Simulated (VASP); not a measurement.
# Si8S in VASP: notebook

Si8S is run at these levels: PBE; tasks: single point.

Program: VASP 6.6.1. These are calculated values, not measurements. Logs are shortened: lines on timing, memory, paths and dates and some standing lists are left out, and cuts for length are marked.

### 1 The cell of the first run

The cell holds a slab with vacuum, 9 atoms: a = 3.851 Å, b = 3.851 Å, c = 25.746 Å, α = 90.00°, β = 90.00°, γ = 120.00°.

### 2 Single point, PBE, collinear spin

File INCAR:

```
ALGO     = Normal         # electronic algorithm
DIPOL    = 0.5 0.5 0.384
EDIFF    = 1E-7           # SCF threshold, eV
ENCUT    = 520            # plane-wave cutoff, eV
GGA      = PE             # functional
IDIPOL   = 3            
ISIF     = 2              # what is computed and relaxed
ISMEAR   = 0              # smearing method
ISPIN    = 2              # spin polarisation
KPAR     = 4            
LASPH    = T              # aspherical terms in the spheres
LCHARG   = F              # write CHGCAR
LDIPOL   = T            
LORBIT   = 11             # projections on sites
LREAL    = F              # projectors in reciprocal space
LWAVE    = F              # write WAVECAR
MAGMOM   = 0 0 0 0 0 0 0 0 2 # initial moments
NBANDS   = 33             # bands
NELM     = 150            # most SCF steps
PREC     = Accurate       # precision mode
SIGMA    = 0.05           # smearing width, eV
```

File KPOINTS:

```
k-points
0
Gamma
  9 9 1
```

File POSCAR:

```
Si8S
1.0
    3.8510821778      0.0000000000      0.0000000000
   -1.9255410889      3.3351349981      0.0000000000
    0.0000000000      0.0000000000     25.7458743948
Si S
8 1
Direct
    0.6666666667      0.3333333333      0.1553646980
    0.3333333333      0.6666666667      0.1864797875
    0.3333333333      0.6666666667      0.2789705447
    0.6666666667      0.3333333333      0.3100856343
    0.6666666667      0.3333333333      0.4023777094
    0.3333333333      0.6666666667      0.4328816174
    0.3333333333      0.6666666667      0.5270845181
    0.6666666667      0.3333333333      0.5533264933
    1.1666666667      0.6666666667      0.6130744494
```

Potentials or basis: VASP PAW PBE potentials, release 64 (Si, S).

Command:

```bash
cat potpaw_PBE.64/Si/POTCAR potpaw_PBE.64/S/POTCAR > POTCAR
mpirun -np 4 vasp_std > vasp.out
```

OUTCAR:

```text
EDIFF = 1E-7
   ENCUT = 520
   GGA = PE
   ISIF = 2
   ISMEAR = 0
   ISPIN = 2
   LASPH = T
   LORBIT = 11
   LREAL = F
   NELM = 150
   PREC = Accurate

 ion  position               nearest neighbor table
   1  0.667  0.333  0.155-   2 2.36   2 2.36   2 2.36
   2  0.333  0.667  0.186-   1 2.36   1 2.36   1 2.36   3 2.38
   3  0.333  0.667  0.279-   4 2.36   4 2.36   4 2.36   2 2.38
   4  0.667  0.333  0.310-   3 2.36   3 2.36   3 2.36   5 2.38
   5  0.667  0.333  0.402-   6 2.36   6 2.36   6 2.36   4 2.38
   6  0.333  0.667  0.433-   5 2.36   5 2.36   5 2.36   7 2.43
   7  0.333  0.667  0.527-   9 2.31   8 2.32   8 2.32   8 2.32   6 2.43
   8  0.667  0.333  0.553-   9 2.29   7 2.32   7 2.32   7 2.32   9 2.78
   9  0.167  0.667  0.613-   8 2.29   7 2.31   8 2.78

  LATTYP: Found a hexagonal cell.
 ALAT       =     3.8510821778
 C/A-ratio  =     6.6853609469

  Lattice vectors:

 A1 = (   3.8510821778,   0.0000000000,   0.0000000000)
 A2 = (  -1.9255410889,   3.3351349981,   0.0000000000)
 A3 = (   0.0000000000,   0.0000000000,  25.7458743948)

Analysis of symmetry for initial positions (statically):
=====================================================================
 Subroutine PRICEL returns:
 Original cell was already a primitive cell.

 Routine SETGRP: Setting up the symmetry group for a
 hexagonal supercell.

 Subroutine GETGRP returns: Found  1 space group operations
 (whereof  1 operations were pure point group operations)
 out of a pool of 24 trial point group operations.

The static configuration has the point symmetry C_1 .

Analysis of symmetry for dynamics (positions and initial velocities):
=====================================================================
 Subroutine PRICEL returns:
 Original cell was already a primitive cell.

 Routine SETGRP: Setting up the symmetry group for a
 hexagonal supercell.

 Subroutine GETGRP returns: Found  1 space group operations
 (whereof  1 operations were pure point group operations)
 out of a pool of 24 trial point group operations.

The dynamic configuration has the point symmetry C_1 .

Analysis of structural, dynamic, and magnetic symmetry:
=====================================================================
 Subroutine PRICEL returns:
 Original cell was already a primitive cell.

 Routine SETGRP: Setting up the symmetry group for a
 hexagonal supercell.

 Subroutine GETGRP returns: Found  1 space group operations
 (whereof  1 operations were pure point group operations)
 out of a pool of 24 trial point group operations.

The overall configuration has the point symmetry C_1 .

 Subroutine INISYM returns: Found  1 space group operations
 (whereof  1 operations are pure point group operations),
 and found     1 'primitive' translations

----------------------------------------------------------------------------------------

                                     Primitive cell

  volume of cell :     330.6769

  direct lattice vectors                    reciprocal lattice vectors
     3.851082178  0.000000000  0.000000000     0.259667271  0.149918969  0.000000000
    -1.925541089  3.335134998  0.000000000     0.000000000  0.299837938  0.000000000
     0.000000000  0.000000000 25.745874395     0.000000000  0.000000000  0.038841174

  length of vectors
     3.851082178  3.851082178 25.745874395     0.299837938  0.299837938  0.038841174

  position of ions in fractional coordinates (direct lattice)
     0.666666667  0.333333333  0.155364698
     0.333333333  0.666666667  0.186479787
     0.333333333  0.666666667  0.278970545
     0.666666667  0.333333333  0.310085634
     0.666666667  0.333333333  0.402377709
     0.333333333  0.666666667  0.432881617
     0.333333333  0.666666667  0.527084518
     0.666666667  0.333333333  0.553326493
     0.166666667  0.666666667  0.613074449

  ion indices of the primitive-cell ions
   primitive index   ion index
[... 73 lines left out ...]
   ISTART =      0    job   : 0-new  1-cont  2-samecut
   ICHARG =      2    charge: 1-file 2-atom 10-const
   ISPIN  =      2    spin polarized calculation?
   LNONCOLLINEAR =      F non collinear calculations
   LSORBIT =      F    spin-orbit coupling
   LASPH  =      T    aspherical Exc in radial PAW
   ENCUT  =  520.0 eV  38.22 Ry    6.18 a.u.   7.16  7.16 47.87*2*pi/ulx,y,z
   NELM   =    150;   NELMIN=  2; NELMDL= -5     # of ELM steps
   EDIFF  = 0.1E-06   stopping-criterion for ELM
   LREAL  =      F    real-space projection
   EDIFFG = 0.1E-05   stopping-criterion for IOM
   NSW    =      0    number of steps for IOM
   IBRION =     -1    ionic relax: 0-MD 1-quasi-New 2-CG
   NFREE  =      0    steps in history (QN), initial steepest desc. (CG)
   ISIF   =      2    stress and relaxation
   ISYM   =      2    0-nonsym 1-usesym 2-fastsym
   POTIM  = 0.5000    time-step for ionic-motion
   TEBEG  =    0.0;   TEEND  =   0.0 temperature during run
   PSTRESS=    0.0 pullay stress
   NELECT =      38.0000    total number of electrons
   NUPDOWN=      -1.0000    fix difference up-down
   EMIN   =  10.00;   EMAX   =-10.00  energy-range for DOS
   EFERMI =   0.00;   METHOD = LEGACY
   ISMEAR =     0;   SIGMA  =   0.05  broadening in eV -4-tet -1-fermi 0-gaus
   EFERMI_NEDOS =   21; number of points for ismear=-14 and -15
   IALGO  =     38    algorithm
   IMIX   =      4    mixing-type and parameters
     AMIX     =   0.40;   BMIX     =  1.00
     AMIX_MAG =   1.60;   BMIX_MAG =  1.00
  volume/ion in A,a.u.               =      36.74       247.95
  Fermi-wavevector in a.u.,A,eV,Ry     =   0.795918  1.504066  8.619083  0.633485
  Thomas-Fermi vector in A             =   1.902339
   LORBIT       =     11    0 simple, 1 ext, 2 COOP (PROOUT), +10 PAW based schemes
   GGA     = PE    functional components
   LHFCALC =     F    Hartree Fock is set to
   AEXX    =    0.0000 exact exchange contribution
   IVDW    =     0    specifies the selected vdW correction
   LEPSILON=     F    determine dielectric tensor
   LRPA    =     F    only Hartree local field effects (RPA)
 spin polarized calculation
 Gauss-broadening in eV      SIGMA  =   0.05
  energy-cutoff  :      520.00
  volume of cell :      330.68
 maximum number of plane-waves:      8938
 NGX is ok and might be reduce to    30

 dipolmoment           0.000000      0.000000     -0.010288 electrons x Angstroem

 number of electron      38.0000002 magnetization       0.1154821

 number of electron      38.0000002 magnetization      -0.2499140

 dipolmoment           0.000000      0.000000      0.038834 electrons x Angstroem

 Free energy of the ion-electron system (eV)
  ---------------------------------------------------
  ext. energy  EPLUGINS =         0.00000000
  ---------------------------------------------------
  free energy    TOTEN  =       -45.07470332 eV

  energy without entropy =      -45.07187613  energy(sigma->0) =      -45.07328972

 E-fermi :   0.8259     XC(G=0):  -5.6495

 val. band max:        0.8199168156   @ k =  -0.4444   0.3333   0.0000
 cond. band min:       0.8306203761   @ k =  -0.2222   0.3333   0.0000
 fundamental gap:      0.0107035605
 Fermi energy:         0.8258637102

 spin component 1

 k-point     1 :       0.0000    0.0000    0.0000
  band No.  band energies     occupation
      1     -13.4992      1.00000
      2     -10.9020      1.00000
      3     -10.2268      1.00000
      4      -9.3469      1.00000
      5      -8.7586      1.00000
      6      -5.3944      1.00000
[... 805 lines left out ...]
     30       5.8208      0.00000
     31       6.3193      0.00000

 [... further k-points ...]

 spin component 2

 k-point     1 :       0.0000    0.0000    0.0000
  band No.  band energies     occupation
      1     -13.3546      1.00000
      2     -10.9133      1.00000
      3     -10.2753      1.00000
      4      -9.4126      1.00000
      5      -8.6796      1.00000
      6      -5.4216      1.00000
[... 805 lines left out ...]
     30       5.7245      0.00000
     31       6.2955      0.00000

 [... further k-points ...]

 [bands above 31 left out]

------------------------ aborting loop because EDIFF is reached ----------------------------------------

 vacuum level on the upper side and lower side of the slab       (xc-potential included)         0.288        -0.240

  FORCE on cell =-STRESS in cart. coord.  units (eV):
  Direction    XX          YY          ZZ          XY          YZ          ZX
  --------------------------------------------------------------------------------------
  -------------------------------------------------------------------------------------
  Total        1.4799230      0.5945449      0.9496629     -1.0440627     -1.3472142     -2.8280956
  in kB        7.1704408      2.8806560      4.6012539     -5.0586346     -6.5274475    -13.7025319
  external PRESSURE =       4.8841169 kB  Pullay stress =       0.0000000 kB

 VOLUME and BASIS-vectors are now :
 -----------------------------------------------------------------------------
  energy-cutoff  :      520.00
  volume of cell :      330.68
      direct lattice vectors                 reciprocal lattice vectors
     3.851082178  0.000000000  0.000000000     0.259667271  0.149918969  0.000000000
    -1.925541089  3.335134998  0.000000000     0.000000000  0.299837938  0.000000000
     0.000000000  0.000000000 25.745874395     0.000000000  0.000000000  0.038841174

 POSITION                                       TOTAL-FORCE (eV/Angst)
 -----------------------------------------------------------------------------------
      1.92554      1.11171      4.00000        -0.004427     -0.004136      0.454941
     -0.00000      2.22342      4.80109        -0.002591     -0.013138     -0.574401
     -0.00000      2.22342      7.18234        -0.003619      0.009497      0.199361
      1.92554      1.11171      7.98343        -0.022384      0.008071     -0.170655
      1.92554      1.11171     10.35957         0.050969     -0.001214      0.073059
     -0.00000      2.22342     11.14492        -0.067985      0.093623     -0.233966
     -0.00000      2.22342     13.57025         1.074474      0.007007     -0.267616
      1.92554      1.11171     14.24587         0.503503      0.619150      0.567311
     -0.64185      2.22342     15.78414        -1.527940     -0.718860     -0.048035
 -----------------------------------------------------------------------------------
    total drift:                                0.000013     -0.000008     -0.000186

  FREE ENERGIE OF THE ION-ELECTRON SYSTEM (eV)
  ---------------------------------------------------
  free  energy   TOTEN  =       -45.0747033222 eV

  energy  without entropy=      -45.0718761257  energy(sigma->0) =      -45.07328972

 vacuum level on the upper side and lower side of the slab         6.202         5.615

 total charge

# of ion       s       p       d       tot
------------------------------------------
    1        0.796   0.844   0.000   1.640
    2        0.756   0.910   0.000   1.666
    3        0.761   0.911   0.000   1.672
    4        0.757   0.917   0.000   1.674
    5        0.756   0.921   0.000   1.678
    6        0.773   0.902   0.000   1.674
    7        0.753   0.914   0.000   1.667
    8        0.770   0.854   0.000   1.624
    9        1.375   2.282   0.000   3.657
--------------------------------------------------
tot          7.497   9.454   0.000  16.951

 magnetization (x)

# of ion       s       p       d       tot
------------------------------------------
    1       -0.031  -0.159   0.000  -0.190
    2       -0.003  -0.013   0.000  -0.016
    3       -0.007  -0.031   0.000  -0.038
    4       -0.000  -0.004   0.000  -0.005
    5        0.001   0.001   0.000   0.001
    6        0.012   0.034   0.000   0.046
    7        0.010   0.019   0.000   0.029
    8       -0.000   0.029   0.000   0.029
    9        0.005   0.123   0.000   0.128
--------------------------------------------------
tot         -0.014  -0.003   0.000  -0.017
```

It took 18 min on 4 MPI ranks of Intel Xeon Platinum 8375C at 2.90GHz (Ice Lake), shared host; peak memory 0.98 GiB.

Results:

```
Free energy                                           : -45.0747 eV
Largest force                                         : 1.689 eV/Å
Net moment                                            : -0.25 μB per cell
Site moments                                          : Si -0.19, -0.02, -0.04, -0.01, +0.00, +0.05, +0.03 (each value once); S +0.13 μB
Valence electrons inside the program's atomic spheres : Si 1.64, 1.67, 1.68, 1.62 (each value once); S 3.66
```

Forces on the atoms (eV/Å):
```
Si  -0.004 -0.004  0.455
Si  -0.003 -0.013 -0.574
Si  -0.004  0.009  0.199
Si  -0.022  0.008 -0.171
Si   0.051 -0.001  0.073
Si  -0.068  0.094 -0.234
Si   1.074  0.007 -0.268
Si   0.504  0.619  0.567
S   -1.528 -0.719 -0.048
```

### 3 Single point, PBE, collinear spin

File INCAR:

```
SYSTEM = Si8S
  ALGO = Normal
  DIPOL = 0.5 0.5 0.385
  EDIFF = 1E-7
  ENCUT = 520
  GGA = PE
  IDIPOL = 3
  ISIF = 2
  ISMEAR = 0
  ISPIN = 2
  KPAR = 4
  LASPH = .TRUE.
  LCHARG = .FALSE.
  LDIPOL = .TRUE.
  LORBIT = 11
  LREAL = .FALSE.
  LWAVE = .FALSE.
  MAGMOM = 0 0 0 0 0 0 0 0 2
  NBANDS = 33
  NELM = 150
  PREC = Accurate
  SIGMA = 0.05
```

File KPOINTS:

```
k-points
0
G
  9 9 1
  0 0 0
```

Edit POSCAR of step 2 so:

```diff
@@ -16,2 +16,2 @@
     0.6666666667      0.3333333333      0.5533264933
-    1.1666666667      0.6666666667      0.6130744494
+    0.6666666667      0.6666666667      0.6175312133
```

Potentials or basis: VASP PAW PBE potentials, release 64 (Si, S).

Command:

```bash
cat potpaw_PBE.64/Si/POTCAR potpaw_PBE.64/S/POTCAR > POTCAR
mpirun -np 4 vasp_std > vasp.out
```

OUTCAR:

```text
SYSTEM = Si8S
   EDIFF = 1E-7
   ENCUT = 520
   GGA = PE
   ISIF = 2
   ISMEAR = 0
   ISPIN = 2
   LASPH = .TRUE.
   LORBIT = 11
   LREAL = .FALSE.
   NELM = 150
   PREC = Accurate

 ion  position               nearest neighbor table
   1  0.667  0.333  0.155-   2 2.36   2 2.36   2 2.36
   2  0.333  0.667  0.186-   1 2.36   1 2.36   1 2.36   3 2.38
   3  0.333  0.667  0.279-   4 2.36   4 2.36   4 2.36   2 2.38
   4  0.667  0.333  0.310-   3 2.36   3 2.36   3 2.36   5 2.38
   5  0.667  0.333  0.402-   6 2.36   6 2.36   6 2.36   4 2.38
   6  0.333  0.667  0.433-   5 2.36   5 2.36   5 2.36   7 2.43
   7  0.333  0.667  0.527-   8 2.32   8 2.32   8 2.32   6 2.43   9 2.66
   8  0.667  0.333  0.553-   9 2.09   7 2.32   7 2.32   7 2.32
   9  0.667  0.667  0.618-   8 2.09   7 2.66

  LATTYP: Found a hexagonal cell.
 ALAT       =     3.8510821778
 C/A-ratio  =     6.6853609469

  Lattice vectors:

 A1 = (   3.8510821778,   0.0000000000,   0.0000000000)
 A2 = (  -1.9255410889,   3.3351349981,   0.0000000000)
 A3 = (   0.0000000000,   0.0000000000,  25.7458743948)

Analysis of symmetry for initial positions (statically):
=====================================================================
[... 1873 lines left out ...]
     3.851082178  0.000000000  0.000000000     0.259667271  0.149918969  0.000000000
    -1.925541089  3.335134998  0.000000000     0.000000000  0.299837938  0.000000000
     0.000000000  0.000000000 25.745874395     0.000000000  0.000000000  0.038841174

 POSITION                                       TOTAL-FORCE (eV/Angst)
 -----------------------------------------------------------------------------------
      1.92554      1.11171      4.00000         0.014294      0.006232      0.448549
     -0.00000      2.22342      4.80109        -0.015529     -0.024153     -0.578937
     -0.00000      2.22342      7.18234         0.007654      0.003846      0.168539
      1.92554      1.11171      7.98343         0.024527      0.021576     -0.129734
      1.92554      1.11171     10.35957        -0.087487     -0.000721     -0.016280
     -0.00000      2.22342     11.14492         0.139662      0.127180     -0.007723
     -0.00000      2.22342     13.57025        -0.336927     -0.079215     -0.274188
      1.92554      1.11171     14.24587         0.445404      0.094287      0.426365
      1.28369      2.22342     15.89888        -0.191598     -0.149033     -0.036590
 -----------------------------------------------------------------------------------
    total drift:                                0.000002     -0.000044     -0.000185

  FREE ENERGIE OF THE ION-ELECTRON SYSTEM (eV)
  ---------------------------------------------------
  free  energy   TOTEN  =       -45.3867629355 eV

  energy  without entropy=      -45.3830201622  energy(sigma->0) =      -45.38489155

 vacuum level on the upper side and lower side of the slab         6.506         5.262

 total charge

# of ion       s       p       d       tot
------------------------------------------
    1        0.795   0.845   0.000   1.640
    2        0.756   0.911   0.000   1.667
    3        0.760   0.912   0.000   1.672
    4        0.756   0.919   0.000   1.676
    5        0.756   0.922   0.000   1.677
    6        0.765   0.910   0.000   1.676
    7        0.771   0.900   0.000   1.671
    8        0.755   0.906   0.000   1.661
    9        1.373   2.293   0.000   3.666
--------------------------------------------------
tot          7.486   9.519   0.000  17.006

 magnetization (x)

# of ion       s       p       d       tot
------------------------------------------
    1       -0.034  -0.170   0.000  -0.204
    2       -0.003  -0.015   0.000  -0.017
    3       -0.008  -0.035   0.000  -0.043
    4       -0.002  -0.009   0.000  -0.010
    5       -0.001  -0.004   0.000  -0.004
    6        0.004   0.009   0.000   0.013
    7        0.007   0.007   0.000   0.014
    8       -0.001   0.002   0.000   0.001
    9        0.002   0.076   0.000   0.078
--------------------------------------------------
tot         -0.035  -0.137   0.000  -0.172
```

Wall time 20 min (4 MPI ranks of Oxide Virtual Turin-like, shared host); peak memory 1 GiB.

What came out:

| Quantity | Value |
| --- | --- |
| Free energy | -45.3868 eV |
| Largest force | 0.624 eV/Å |
| Net moment | -0.61 μB per cell |
| Site moments | Si -0.20, -0.02, -0.04, -0.01, -0.00, +0.01, +0.00 (each value once); S +0.08 μB |
| Valence electrons inside the program's atomic spheres | Si 1.64, 1.67, 1.68, 1.66 (each value once); S 3.67 |

Forces in eV/Å, atoms in the order of the input:
```
Si   0.014  0.006  0.449
Si  -0.016 -0.024 -0.579
Si   0.008  0.004  0.169
Si   0.025  0.022 -0.130
Si  -0.087 -0.001 -0.016
Si   0.140  0.127 -0.008
Si  -0.337 -0.079 -0.274
Si   0.445  0.094  0.426
S   -0.192 -0.149 -0.037
```

Caveat: a moment this small can come from the mesh or the smearing.
